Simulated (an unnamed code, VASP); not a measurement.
## Si7Ge in VASP and in the unnamed code

```
Si Ge
1.0
     5.38632    0.00000    0.00000
     0.00000    5.38632    0.00000
     0.00000    0.00000    5.60716
Si Ge
7 1
Cartesian
  1.3606 1.3606 1.4164
  0.0000 2.6932 2.8036
  2.6932 2.6932 0.0000
  2.6932 0.0000 2.8036
  4.0257 1.3606 4.1908
  4.0257 4.0257 1.4164
  1.3606 4.0257 4.1908
  0.0000 0.0000 0.0000
```

Alike in both runs: task single point; functional PBEsol; k mesh 8 × 8 × 8; occupations gaussian, width 0.03 eV; no spin polarisation.

|  | VASP | unnamed code |
| --- | --- | --- |
| version | VASP 6.6.1 | unnamed code |
| potentials or method | VASP PAW PBE potentials, release 64 (Si, Ge_d) | scalar-relativistic, plane waves, PAW |
| plane-wave cutoff (eV) | 520 | 420 |
| valence electrons in the cell | 42 | 42 |

```tsv
	VASP	unnamed code	unnamed code less VASP
gap on the k mesh at the Fermi level (eV)	0.14	0.15	+0.006
least direct gap on the mesh (eV)	0.14	0.15	+0.006
pressure (GPa)	0.0	0.0	-0.07
traceless stress, the component that is largest in VASP (GPa)	-2.63	-2.63	0.000
rms of the force components (eV/Å)	0.006	0.005	-0.0006
```

VASP's potentials were made for PBE, not for PBEsol, and the unnamed code warns of the same on its side. Atom by atom the forces differ by 0.004 eV/Å (rms over components). The functional is the same, so the differences come from potentials, cutoffs and numerics.

Run times:

|  | VASP | unnamed code |
| --- | --- | --- |
| wall time | not given | 37 s |
| run on | 1 core | 2 threads |
| processor | Intel Xeon Platinum 8488C (Sapphire Rapids) | Arm Neoverse N1 |
| launch command | `mpirun -np 1 vasp_std > vasp.out` | `dft run input.yaml --threads 2 --pin off --max-ram 4096MiB --backend cpu --events-out ev --progress --plain --runs-dir out` |

Each time is that of a single run on a shared host, so it is rough. A time includes anything else that the run computed. The unnamed code was a development build.
